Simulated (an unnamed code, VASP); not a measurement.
Zr3W4Se in VASP and in the unnamed code

```
Zr W Se
1.0
     3.86291    0.00000    0.00000
     0.00000    3.86291    0.00000
     0.00000    0.00000    9.88694
Zr W Se
3 4 1
Direct
  0.00000 0.00000 0.75082
  0.50000 0.50000 0.25909
  0.50000 0.50000 0.75795
  0.50000 0.00000 0.00121
  0.50000 0.00000 0.50792
  0.00000 0.50000 0.00121
  0.00000 0.50000 0.50792
  0.00000 0.00000 0.21389
```

Change from the starting cell: species swapped into the Fe4Te3Se type (P4mm, No. 99).

Alike in both runs: functional PBE; k mesh 8 × 8 × 4; occupations gaussian, width 0.1 eV; no spin polarisation.

The unnamed code relaxed the structure, and its values are those at the end. VASP's run is a single point on that final structure, the one shown.

|  | VASP | unnamed code |
| --- | --- | --- |
| version | VASP 6.6.1 | unnamed code |
| potentials or method | VASP PAW PBE potentials, release 64 (Zr_sv, W_sv, Se) | scalar-relativistic, plane waves, PAW |
| plane-wave cutoff (eV) | 520 | 420 |
| valence electrons in the cell | 98 | 108 |

```tsv
	VASP	unnamed code	unnamed code less VASP
gap on the k mesh at the Fermi level (eV)	none	none	-
pressure (GPa)	0.2	0.0	-0.18
rms of the force components (eV/Å)	0.006	0.001	-0.0045
```

A gap of «none» marks a metal or a gap that the smearing closes. With one functional, cell and mesh, what is left measures potentials, basis and numerics. VASP's potentials hold 98 valence electrons a cell and the unnamed code's 108, so a difference there can come from the potentials and not from the codes.

Spin-orbit coupling is off throughout.

Cost of the runs:

- unnamed code: 158 s of wall time on 1 thread of an Intel Xeon 6975P-C (Granite Rapids), started by `dft run input.yaml --threads 1 --pin off --max-ram 2560MiB --backend cpu --events-out ev --progress --plain --runs-dir out`.

Each run was timed once on a shared host, so it is rough. The unnamed code's time covers its whole relaxation, of 6 steps. The unnamed code was a development build. These times show the scale of the cost.
